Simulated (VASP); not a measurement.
# Zn3BiO (Pm-3m) in VASP: notebook

Zn3BiO is run at these levels: PBE; tasks: single point.

All numbers are computed with VASP 6.6.1; they aren't measurements. Logs are shortened: lines on timing, memory, paths and dates and some standing lists are left out, and cuts for length are marked.

## 1. The cell of the first run

It takes space group Pm-3m (No. 221, cubic). The conventional cell has a = 4.285 Å, b = 4.285 Å, c = 4.285 Å, α = 90.00°, β = 90.00°, γ = 90.00°. Within 2.8 Å of Zn (site symmetry 4/mmm) lie 2 O at 2.14 Å. Bi (site symmetry m-3m) has 12 Zn at 3.03 Å and 8 O at 3.71 Å within 4.0 Å. O (site symmetry m-3m) has 6 Zn at 2.14 Å within 2.8 Å.

The cell was generated, and may not be a known phase.

## 2. Single point, PBE

INCAR

```
SYSTEM = Zn3BiO
ALGO = Normal ; EDIFF = 1E-6
ENCUT = 520 ; GGA = PE
ISIF = 2 ; ISMEAR = 0
LASPH = .True. ; LCHARG = .False.
LREAL = .False. ; LWAVE = .False.
NBANDS = 36 ; NELM = 100
PREC = Accurate ; SIGMA = 0.1
```

KPOINTS

```
k-points
0
Gamma
  4 4 4
  0 0 0
```

POSCAR

```
Zn3BiO
1.0
    4.2845239100      0.0000000000      0.0000000000
    0.0000000000      4.2845239100      0.0000000000
    0.0000000000      0.0000000000      4.2845239100
Zn Bi O
3 1 1
Direct
    0.0000000000      0.5000000000      0.5000000000
    0.5000000000      0.0000000000      0.5000000000
    0.5000000000      0.5000000000      0.0000000000
    0.0000000000      0.0000000000      0.0000000000
    0.5000000000      0.5000000000      0.5000000000
```

Potentials or basis: VASP PAW PBE potentials, release 64 (Zn, Bi_d, O).

Started as:

```console
> cat potpaw_PBE.64/Zn/POTCAR potpaw_PBE.64/Bi_d/POTCAR potpaw_PBE.64/O/POTCAR > POTCAR
> mpirun -np 1 vasp_std > vasp.out
```

OUTCAR:

```text
SYSTEM = Zn3BiO
   EDIFF = 1E-6
   ENCUT = 520
   GGA = PE
   ISIF = 2
   ISMEAR = 0
   LASPH = .True.
   LREAL = .False.
   NELM = 100
   PREC = Accurate

 ion  position               nearest neighbor table
   1  0.000  0.500  0.500-   5 2.14   5 2.14   4 3.03   2 3.03   3 3.03   4 3.03   2 3.03   4 3.03
                             4 3.03   2 3.03   3 3.03   3 3.03   3 3.03   2 3.03
   2  0.500  0.000  0.500-   5 2.14   5 2.14   4 3.03   1 3.03   3 3.03   4 3.03   1 3.03   3 3.03
                             3 3.03   3 3.03   1 3.03   4 3.03   4 3.03   1 3.03
   3  0.500  0.500  0.000-   5 2.14   5 2.14   4 3.03   1 3.03   1 3.03   2 3.03   2 3.03   2 3.03
                             4 3.03   2 3.03   1 3.03   4 3.03   1 3.03   4 3.03
   4  0.000  0.000  0.000-   1 3.03   2 3.03   3 3.03   1 3.03   2 3.03   1 3.03   3 3.03   1 3.03
                             2 3.03   3 3.03   2 3.03   3 3.03
   5  0.500  0.500  0.500-   1 2.14   2 2.14   3 2.14   3 2.14   2 2.14   1 2.14

  LATTYP: Found a simple cubic cell.
 ALAT       =     4.2845239100

  Lattice vectors:

 A1 = (   4.2845239100,   0.0000000000,   0.0000000000)
 A2 = (   0.0000000000,   4.2845239100,   0.0000000000)
 A3 = (   0.0000000000,   0.0000000000,   4.2845239100)

Analysis of symmetry for initial positions (statically):
=====================================================================
 Subroutine PRICEL returns:
 Original cell was already a primitive cell.

 Routine SETGRP: Setting up the symmetry group for a
 simple cubic supercell.

 Subroutine GETGRP returns: Found 48 space group operations
 (whereof 48 operations were pure point group operations)
 out of a pool of 48 trial point group operations.

The static configuration has the point symmetry O_h .

Analysis of symmetry for dynamics (positions and initial velocities):
=====================================================================
 Subroutine PRICEL returns:
 Original cell was already a primitive cell.

 Routine SETGRP: Setting up the symmetry group for a
 simple cubic supercell.

 Subroutine GETGRP returns: Found 48 space group operations
 (whereof 48 operations were pure point group operations)
 out of a pool of 48 trial point group operations.

The dynamic configuration has the point symmetry O_h .

 Subroutine INISYM returns: Found 48 space group operations
 (whereof 48 operations are pure point group operations),
 and found     1 'primitive' translations

----------------------------------------------------------------------------------------

                                     Primitive cell

  volume of cell :      78.6516

  direct lattice vectors                    reciprocal lattice vectors
     4.284523910  0.000000000  0.000000000     0.233398161  0.000000000  0.000000000
     0.000000000  4.284523910  0.000000000     0.000000000  0.233398161  0.000000000
     0.000000000  0.000000000  4.284523910     0.000000000  0.000000000  0.233398161

  length of vectors
     4.284523910  4.284523910  4.284523910     0.233398161  0.233398161  0.233398161

  position of ions in fractional coordinates (direct lattice)
     0.000000000  0.500000000  0.500000000
     0.500000000  0.000000000  0.500000000
     0.500000000  0.500000000  0.000000000
     0.000000000  0.000000000  0.000000000
     0.500000000  0.500000000  0.500000000

  ion indices of the primitive-cell ions
   primitive index   ion index
                 1           1
                 2           2
                 3           3
                 4           4
                 5           5

----------------------------------------------------------------------------------------

 KPOINTS: k-points

Automatic generation of k-mesh.
 Grid dimensions read from file:
 generate k-points for:    4    4    4

 Generating k-lattice:

  Cartesian coordinates                     Fractional coordinates (reciprocal lattice)
     0.058349540  0.000000000  0.000000000     0.250000000  0.000000000  0.000000000
     0.000000000  0.058349540  0.000000000     0.000000000  0.250000000  0.000000000
     0.000000000  0.000000000  0.058349540     0.000000000  0.000000000  0.250000000

  Length of vectors
     0.058349540  0.058349540  0.058349540

  Shift w.r.t. Gamma in fractional coordinates (k-lattice)
     0.000000000  0.000000000  0.000000000

 Subroutine IBZKPT returns following result:
 ===========================================

 Found     10 irreducible k-points:

 Following reciprocal coordinates:
            Coordinates               Weight
  0.000000  0.000000  0.000000      1.000000
  0.250000  0.000000  0.000000      6.000000
  0.500000  0.000000  0.000000      3.000000
  0.250000  0.250000  0.000000     12.000000
  0.500000  0.250000  0.000000     12.000000
  0.500000  0.500000  0.000000      3.000000
  0.250000  0.250000  0.250000      8.000000
  0.500000  0.250000  0.250000     12.000000
  0.500000  0.500000  0.250000      6.000000
  0.500000  0.500000  0.500000      1.000000
   k-points           NKPTS =     10   k-points in BZ     NKDIM =     10   number of bands    NBANDS=     36
   number of dos      NEDOS =    301   number of ions     NIONS =      5
   total plane-waves  NPLWV =  32768
   dimension x,y,z NGX =    32 NGY =   32 NGZ =   32
   dimension x,y,z NGXF=    64 NGYF=   64 NGZF=   64
   ions per type =               3   1   1
   NGX,Y,Z   is equivalent  to a cutoff of  12.42, 12.42, 12.42 a.u.
   NGXF,Y,Z  is equivalent  to a cutoff of  24.83, 24.83, 24.83 a.u.
 SYSTEM =  Zn3BiO
   PREC   = accura    normal or accurate (medium, high low for compatibility)
   ISTART =      0    job   : 0-new  1-cont  2-samecut
   ICHARG =      2    charge: 1-file 2-atom 10-const
   ISPIN  =      1    spin polarized calculation?
   LNONCOLLINEAR =      F non collinear calculations
   LSORBIT =      F    spin-orbit coupling
   LASPH  =      T    aspherical Exc in radial PAW
   ENCUT  =  520.0 eV  38.22 Ry    6.18 a.u.   7.97  7.97  7.97*2*pi/ulx,y,z
   NELM   =    100;   NELMIN=  2; NELMDL= -5     # of ELM steps
   EDIFF  = 0.1E-05   stopping-criterion for ELM
   LREAL  =      F    real-space projection
   EDIFFG = 0.1E-04   stopping-criterion for IOM
   NSW    =      0    number of steps for IOM
   IBRION =     -1    ionic relax: 0-MD 1-quasi-New 2-CG
   NFREE  =      0    steps in history (QN), initial steepest desc. (CG)
   ISIF   =      2    stress and relaxation
   ISYM   =      2    0-nonsym 1-usesym 2-fastsym
   POTIM  = 0.5000    time-step for ionic-motion
   TEBEG  =    0.0;   TEEND  =   0.0 temperature during run
   PSTRESS=    0.0 pullay stress
   NELECT =      57.0000    total number of electrons
   NUPDOWN=      -1.0000    fix difference up-down
   EMIN   =  10.00;   EMAX   =-10.00  energy-range for DOS
   EFERMI =   0.00;   METHOD = LEGACY
   ISMEAR =     0;   SIGMA  =   0.10  broadening in eV -4-tet -1-fermi 0-gaus
   EFERMI_NEDOS =   21; number of points for ismear=-14 and -15
   IALGO  =     38    algorithm
   IMIX   =      4    mixing-type and parameters
     AMIX     =   0.40;   BMIX     =  1.00
     AMIX_MAG =   1.60;   BMIX_MAG =  1.00
  volume/ion in A,a.u.               =      15.73       106.15
  Fermi-wavevector in a.u.,A,eV,Ry     =   1.470496  2.778835 29.420678  2.162359
  Thomas-Fermi vector in A             =   2.585746
   LORBIT       =      0    0 simple, 1 ext, 2 COOP (PROOUT), +10 PAW based schemes
   GGA     = PE    functional components
   LHFCALC =     F    Hartree Fock is set to
   AEXX    =    0.0000 exact exchange contribution
   IVDW    =     0    specifies the selected vdW correction
   LEPSILON=     F    determine dielectric tensor
   LRPA    =     F    only Hartree local field effects (RPA)
 non-spin polarized calculation
 Gauss-broadening in eV      SIGMA  =   0.10
  energy-cutoff  :      520.00
  volume of cell :       78.65
 maximum number of plane-waves:      2176
 NGX is ok and might be reduce to    32

 number of electron      57.0000113 magnetization

 Free energy of the ion-electron system (eV)
  ---------------------------------------------------
  ext. energy  EPLUGINS =         0.00000000
  ---------------------------------------------------
  free energy    TOTEN  =       -12.41831358 eV

  energy without entropy =      -12.40330306  energy(sigma->0) =      -12.41080832

 E-fermi :   5.7280     XC(G=0): -11.4474

 val. band max:        5.6581093665   @ k =   0.2500   0.0000   0.0000
 cond. band min:       5.7302156623   @ k =   0.5000   0.2500   0.2500
 fundamental gap:      0.0721062958
 Fermi energy:         5.7280460156

 k-point     1 :       0.0000    0.0000    0.0000
  band No.  band energies     occupation
      1     -16.7394      2.00000
      2     -16.7394      2.00000
      3     -16.7270      2.00000
      4     -16.7270      2.00000
      5     -16.7270      2.00000
      6     -14.1959      2.00000
[... 28 lines left out ...]
     35      13.8038      0.00000
     36      13.8038      0.00000

 k-point     2 :       0.2500    0.0000    0.0000
  band No.  band energies     occupation
      1     -16.7382      2.00000
      2     -16.7294      2.00000
      3     -16.7294      2.00000
      4     -16.7279      2.00000
      5     -16.7267      2.00000
      6     -14.1378      2.00000
[... 28 lines left out ...]
     35      12.1913      0.00000
     36      13.0463      0.00000

 k-point     3 :       0.5000    0.0000    0.0000
  band No.  band energies     occupation
      1     -16.7371      2.00000
      2     -16.7317      2.00000
      3     -16.7317      2.00000
      4     -16.7263      2.00000
      5     -16.7165      2.00000
      6     -14.0782      2.00000
[... 28 lines left out ...]
     35      12.8155      0.00000
     36      12.8155      0.00000

 k-point     4 :       0.2500    0.2500    0.0000
  band No.  band energies     occupation
      1     -16.7341      2.00000
      2     -16.7321      2.00000
      3     -16.7290      2.00000
      4     -16.7290      2.00000
      5     -16.7216      2.00000
      6     -14.0810      2.00000
[... 28 lines left out ...]
     35      11.3711      0.00000
     36      11.3783      0.00000

 k-point     5 :       0.5000    0.2500    0.0000
  band No.  band energies     occupation
      1     -16.7380      2.00000
      2     -16.7314      2.00000
      3     -16.7303      2.00000
      4     -16.7286      2.00000
      5     -16.7116      2.00000
      6     -14.0225      2.00000
[... 28 lines left out ...]
     35      10.9923      0.00000
     36      13.5308      0.00000

 k-point     6 :       0.5000    0.5000    0.0000
  band No.  band energies     occupation
      1     -16.7442      2.00000
      2     -16.7310      2.00000
      3     -16.7310      2.00000
      4     -16.7263      2.00000
      5     -16.7038      2.00000
      6     -13.9652      2.00000
[... 28 lines left out ...]
     35      12.4986      0.00000
     36      14.0785      0.00000

 k-point     7 :       0.2500    0.2500    0.2500
  band No.  band energies     occupation
      1     -16.7337      2.00000
      2     -16.7329      2.00000
      3     -16.7329      2.00000
      4     -16.7211      2.00000
      5     -16.7211      2.00000
      6     -14.0263      2.00000
[... 28 lines left out ...]
     35      13.1845      0.00000
     36      13.4018      0.00000

 k-point     8 :       0.5000    0.2500    0.2500
  band No.  band energies     occupation
      1     -16.7377      2.00000
      2     -16.7365      2.00000
      3     -16.7325      2.00000
      4     -16.7207      2.00000
      5     -16.7099      2.00000
      6     -13.9703      2.00000
[... 28 lines left out ...]
     35      12.0985      0.00000
     36      13.9501      0.00000

 k-point     9 :       0.5000    0.5000    0.2500
  band No.  band energies     occupation
      1     -16.7428      2.00000
      2     -16.7362      2.00000
      3     -16.7362      2.00000
      4     -16.7153      2.00000
      5     -16.7040      2.00000
      6     -13.9165      2.00000
[... 28 lines left out ...]
     35      13.1996      0.00000
     36      15.5157      0.00000

 k-point    10 :       0.5000    0.5000    0.5000
  band No.  band energies     occupation
      1     -16.7414      2.00000
      2     -16.7414      2.00000
      3     -16.7414      2.00000
      4     -16.7043      2.00000
      5     -16.7043      2.00000
      6     -13.8667      2.00000
[... 28 lines left out ...]
     35      15.1446      0.00000
     36      16.4619      0.00000

------------------------ aborting loop because EDIFF is reached ----------------------------------------

  FORCE on cell =-STRESS in cart. coord.  units (eV):
  Direction    XX          YY          ZZ          XY          YZ          ZX
  --------------------------------------------------------------------------------------
  -------------------------------------------------------------------------------------
  Total        4.4313734      4.4313734      4.4313734      0.0000000     -0.0000000      0.0000000
  in kB       90.2695371     90.2695371     90.2695371      0.0000000     -0.0000000      0.0000000
  external PRESSURE =      90.2695371 kB  Pullay stress =       0.0000000 kB

 VOLUME and BASIS-vectors are now :
 -----------------------------------------------------------------------------
  energy-cutoff  :      520.00
  volume of cell :       78.65
      direct lattice vectors                 reciprocal lattice vectors
     4.284523910  0.000000000  0.000000000     0.233398161  0.000000000  0.000000000
     0.000000000  4.284523910  0.000000000     0.000000000  0.233398161  0.000000000
     0.000000000  0.000000000  4.284523910     0.000000000  0.000000000  0.233398161

 POSITION                                       TOTAL-FORCE (eV/Angst)
 -----------------------------------------------------------------------------------
      0.00000      2.14226      2.14226         0.000000      0.000000      0.000000
      2.14226      0.00000      2.14226         0.000000      0.000000      0.000000
      2.14226      2.14226      0.00000         0.000000      0.000000      0.000000
      0.00000      0.00000      0.00000         0.000000      0.000000      0.000000
      2.14226      2.14226      2.14226         0.000000      0.000000      0.000000
 -----------------------------------------------------------------------------------
    total drift:                                0.000000     -0.000000     -0.000000

  FREE ENERGIE OF THE ION-ELECTRON SYSTEM (eV)
  ---------------------------------------------------
  free  energy   TOTEN  =       -12.4183135813 eV

  energy  without entropy=      -12.4033030620  energy(sigma->0) =      -12.41080832
```

Wall time 13 s (1 thread of Intel Xeon 8481C, shared host); peak memory 0.18 GiB.

Results:

* Free energy: -12.4183 eV
* Pressure: 9.0 GPa
* Band gap on the k mesh: zero (an odd number of electrons rules out a gap without spin polarisation)

Caveat: the k points lie up to 0.37 Å⁻¹ apart, too coarse for converged energies and pressures of a metal; spin-orbit coupling is left out, which moves the levels of the heavy elements.

## 3. Single point, PBE

This run uses another cell than the first one, of 17.33 Å³/atom.

INCAR

```
  PREC = Accurate
  ENCUT = 520
  EDIFF = 1E-7
  ISMEAR = 0
  SIGMA = 0.1
  LREAL = F
  LASPH = T
  NELM = 100
  ALGO = Normal
  ISIF = 2
  LWAVE = F
  LCHARG = T
  GGA = PE
  LELF = T
  LVHAR = T
  NBANDS = 36
```

KPOINTS

```
regular mesh
0
Gamma
  4 4 4
```

Changes to POSCAR since step 2:

```diff
@@ -2,5 +2,5 @@
 1.0
-    4.2845239100      0.0000000000      0.0000000000
-    0.0000000000      4.2845239100      0.0000000000
-    0.0000000000      0.0000000000      4.2845239100
+    4.4250542005      0.0000000000      0.0000000000
+    0.0000000000      4.4250542005      0.0000000000
+    0.0000000000      0.0000000000      4.4250542005
 Zn Bi O
```

Potentials or basis: VASP PAW PBE potentials, release 64 (Zn, Bi_d, O).

Started as:

```console
> cat potpaw_PBE.64/Zn/POTCAR potpaw_PBE.64/Bi_d/POTCAR potpaw_PBE.64/O/POTCAR > POTCAR
> mpirun -np 1 vasp_std > vasp.out
```

It took 24 s on 1 thread of Intel Xeon 8481C, shared host; peak memory 0.21 GiB.

The run converged. Its results:

- Free energy: -12.6423 eV
- Pressure: 0.6 GPa
- Band gap on the k mesh: zero (an odd number of electrons rules out a gap without spin polarisation)

Levels at points of the mesh, in eV from the Fermi level:
```tsv
k point	band 24	band 25	band 26	band 27	band 28	band 29	band 30	band 31	band 32	band 33
(0.00, 0.00, 0.00)	-5.40	-5.40	-2.12	-0.96	-0.96	-0.96	-0.41	-0.41	5.63	5.63
(0.50, 0.00, 0.00)	-4.90	-4.78	-4.78	-0.64	-0.64	0.39	1.18	2.40	3.56	3.56
(0.50, 0.50, 0.00)	-6.00	-4.43	-2.25	-1.78	-1.78	0.65	1.24	3.15	3.15	3.87
(0.50, 0.50, 0.50)	-4.89	-4.89	-3.83	-3.83	-3.83	1.09	1.09	1.09	3.05	8.68
```

Caveat: spin-orbit coupling is left out, which moves the levels of the heavy elements.

## 4. Single point, PBE

This run uses another cell than the first one, of 17.32 Å³/atom.

INCAR

```
  PREC = Accurate
  ENCUT = 520
  EDIFF = 1E-6
  ISMEAR = 0
  SIGMA = 0.1
  LREAL = F
  LASPH = T
  NELM = 60
  ALGO = Normal
  ISIF = 2
  LWAVE = F
  LCHARG = F
  GGA = PE
  NBANDS = 36
```

KPOINTS

```
regular mesh
0
Gamma
  8 8 8
```

Changes to POSCAR since step 3:

```diff
@@ -2,5 +2,5 @@
 1.0
-    4.4250542005      0.0000000000      0.0000000000
-    0.0000000000      4.4250542005      0.0000000000
-    0.0000000000      0.0000000000      4.4250542005
+    4.4240335119      0.0000000000      0.0000000000
+    0.0000000000      4.4240335119      0.0000000000
+    0.0000000000      0.0000000000      4.4240335119
 Zn Bi O
```

Started as:

```console
> cat potpaw_PBE.64/Zn/POTCAR potpaw_PBE.64/Bi_d/POTCAR potpaw_PBE.64/O/POTCAR > POTCAR
> mpirun -np 1 vasp_std > vasp.out
```

It took 58 s on 1 thread of Intel Xeon 8481C, shared host; peak memory 0.26 GiB.

The run converged. Its results:

```
Free energy            : -12.8421 eV
Pressure               : 0.2 GPa
Band gap on the k mesh : zero (an odd number of electrons rules out a gap without spin polarisation)
```

Levels at points of the mesh, in eV from the Fermi level:
```csv
k point,band 25,band 26,band 27,band 28,band 29,band 30,band 31,band 32
"(0.00, 0.00, 0.00)",-5.55,-2.31,-1.16,-1.16,-1.16,-0.59,-0.59,5.44
"(0.50, 0.00, 0.00)",-4.93,-4.93,-0.86,-0.86,0.21,1.01,2.20,3.37
"(0.50, 0.50, 0.00)",-4.57,-2.43,-1.95,-1.95,0.41,1.04,2.96,2.96
"(0.50, 0.50, 0.50)",-5.06,-4.05,-4.05,-4.05,0.94,0.94,0.94,2.88
```

Caveat: spin-orbit coupling is left out, which moves the levels of the heavy elements.

## 5. The runs side by side

| cell | k mesh | gap on the mesh (eV) | pressure (GPa) |
| --- | --- | --- | --- |
| a = 4.285 Å, 5 atoms | 4 × 4 × 4 | none | 9.0 |
| a = 4.425 Å, 5 atoms | 4 × 4 × 4 | none | 0.6 |
| a = 4.424 Å, 5 atoms | 8 × 8 × 8 | none | 0.2 |

Alike in all rows: task single point; level PBE; potentials or basis VASP PAW PBE potentials, release 64 (Zn, Bi_d, O); no spin polarisation; cutoff (eV) 520; smearing gaussian 0.1 eV.

Caveats: some runs use coarse meshes; spin-orbit coupling is left out, which moves the levels of the heavy elements.

Total energies depend on the potentials used, so only differences within one code and one set of settings carry meaning.

The gap in the log of VASP goes by the Fermi energy; the results here count the filled bands.